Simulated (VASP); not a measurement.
Set up this calculation in VASP 6.6.1, as the native input.

* Task: relaxation of cell and atoms
* Functional: PBE
* Potentials or basis: VASP PAW PBE potentials, release 64 (Si, B)
* Cutoff: 500 eV
* k mesh: 4 × 4 × 4
* Occupations: gaussian, width 0.2 eV
* Spin: no spin polarisation
* Dipole correction: no
* Further INCAR settings: ALGO = Normal; EDIFF = 1e-07; IBRION = 2; EDIFFG = -0.08; NSW = 36; ISIF = 3

The structure of Si4B lies in POSCAR:

```
Si4B
1.0
    4.1000000000      0.0000000000      0.0000000000
    0.0000000000      4.1000000000      0.0000000000
    0.0000000000      0.0000000000      4.1000000000
Si B
4 1
Direct
    0.7100000000      0.2900000000      0.7100000000
    0.2900000000      0.7100000000      0.7100000000
    0.7100000000      0.7100000000      0.2900000000
    0.2900000000      0.2900000000      0.2900000000
    0.0000000000      0.0000000000      0.0000000000
```

The input as run:

INCAR

```
SYSTEM = Si4B
PREC = Accurate ; ENCUT = 500
EDIFF = 1E-7 ; ISMEAR = 0
SIGMA = 0.2 ; LREAL = .False.
LASPH = .True. ; NELM = 120
ALGO = Normal ; ISIF = 3
LWAVE = .False. ; LCHARG = .False.
GGA = PE ; IBRION = 2
NSW = 36 ; EDIFFG = -0.08
GGA_COMPAT = .False. ; NELMIN = 4
```

KPOINTS

```
regular mesh
0
Gamma
  4 4 4
  0 0 0
```

Potentials or basis: VASP PAW PBE potentials, release 64 (Si, B).

Launch:

```console
$ cat potpaw_PBE.64/Si/POTCAR potpaw_PBE.64/B/POTCAR > POTCAR
$ mpirun -np 1 vasp_std > vasp.out
```

Results of the run:

```yaml
Relaxed_volume: 14.27 Å³/atom
Relaxed_cell: a = 4.147 Å, b = 4.147 Å, c = 4.147 Å, α = 90.00°, β = 90.00°, γ = 90.00°
Space_group_after_relaxing_to_0.1_Å: P-43m (No. 215)
Energy_gained_by_relaxing: 24.1 meV/atom
Ionic_steps: 3
Pressure_after_relaxing: -0.7 GPa
Largest_force_after_relaxing: 0.056 eV/Å
Band_gap_on_the_k_mesh: zero (an odd number of electrons rules out a gap without spin polarisation)
```

Caveat: the k points lie up to 0.38 Å⁻¹ apart in the final cell, too coarse for converged energies and pressures of a metal; an odd number of electrons without spin polarisation forces a metal; a magnetic or distorted state may lie lower; the relaxation stopped at a loose force limit of 0.08 eV/Å, so its end isn't a converged minimum.

Run time: 22 s on 1 thread of Intel Xeon 8481C, with other jobs on the host, peak memory 0.16 GiB.
